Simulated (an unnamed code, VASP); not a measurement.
## GaN in VASP and in the unnamed code

```
Ga N
1.0
     0.00000    2.22760    2.22760
     2.22760    0.00000    2.22760
     2.22760    2.22760    0.00000
Ga N
1 1
Direct
  0.00000 0.00000 0.00000
  0.25000 0.25000 0.25000
```

Alike in both runs: functional LDA; k mesh 10 × 10 × 10; occupations gaussian, width 0.02 eV; no spin polarisation.

The unnamed code relaxed the structure, and its values are those at the end. VASP's run is a single point on that final structure, the one shown.

```csv
,VASP,unnamed code
version,VASP 6.6.1,unnamed code
potentials or method,"VASP PAW LDA potentials, release 64 (Ga_d, N_h)","scalar-relativistic, plane waves, PAW"
plane-wave cutoff (eV),1330,420
valence electrons in the cell,18,18
```

|  | VASP | unnamed code | unnamed code less VASP |
| --- | --- | --- | --- |
| gap on the k mesh at the Fermi level (eV) | 1.97 | 1.96 | -0.013 |
| least direct gap on the mesh (eV) | 1.97 | 1.96 | -0.013 |
| pressure (GPa) | 1.0 | 0.0 | -1.00 |

The unnamed code warns that its potentials were made for another functional, while VASP's fit it. LDA's correlation is that of Perdew and Zunger in VASP and of Perdew and Wang (1992) in the unnamed code.

Run times:

- unnamed code: 9.3 s of wall time on 2 threads of an Intel Xeon 6975P-C (Granite Rapids), started by `dft run input.yaml --threads 2 --pin off --max-ram 5120MiB --backend cpu --events-out ev --progress --plain --runs-dir out`.

Each run was timed once on a shared host, so it is rough. The unnamed code's time covers its whole relaxation, of 7 steps. The unnamed code was a development build. These times show the scale of the cost.
